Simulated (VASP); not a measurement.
Set up this calculation in VASP 6.6.1, as the native input.

```yaml
Task: electric field gradients
Functional: PBEsol
Potentials_or_basis: VASP PAW PBE potentials, release 64 (Ag, Cl)
Cutoff: 520 eV
k_mesh: 9 × 9 × 9
Occupations: fermi-dirac, width 0.01 eV
Spin: no spin polarisation
Dipole_correction: no
Further_INCAR_settings: ALGO = Normal; EDIFF = 1e-08; NBANDS = 16
```

The structure of AgCl lies in POSCAR:

```
AgCl
1.0
    3.4109255069      0.0000000000      0.0000000000
    0.0000000000      3.4109255069      0.0000000000
    0.0000000000      0.0000000000      3.4109255069
Ag Cl
1 1
Direct
    0.0000000000      0.0000000000      0.0000000000
    0.5000000000      0.5000000000      0.5000000000
```

These files were run (other wordings do the same):

INCAR

```
ALGO = Normal
EDIFF = 1E-8
ENCUT = 520
GGA = PS
ISIF = 2
ISMEAR = -1
LASPH = T
LCHARG = F
LEFG = T
LREAL = F
LWAVE = F
NBANDS = 16
NELM = 80
PREC = Accurate
SIGMA = 0.01
```

KPOINTS

```
k-points
0
Gamma
  9 9 9
```

Potentials or basis: VASP PAW PBE potentials, release 64 (Ag, Cl).

Command:

```sh
$ cat potpaw_PBE.64/Ag/POTCAR potpaw_PBE.64/Cl/POTCAR > POTCAR
$ mpirun -np 1 vasp_std > vasp.out
```

It gave:

```yaml
Pressure: -3.9 GPa
Band_gap_on_the_k_mesh: 0.45 eV (least direct gap 2.00 eV)
Largest_electric_field_gradient_by_atom: under 0.05 V/Å² on every atom
```

Caveat: the cell stands under tension; semilocal functionals underestimate gaps, and a narrow one can read as zero; the PAW data sets were made with another functional, which shifts forces and pressure a little; an odd mesh through Γ misses points on the zone boundary, where band edges can lie.

Run time: 8.4 s on 1 thread of Intel(R) Xeon(R) 6975P-C (Granite Rapids) (shared host), peak memory 0.16 GiB.
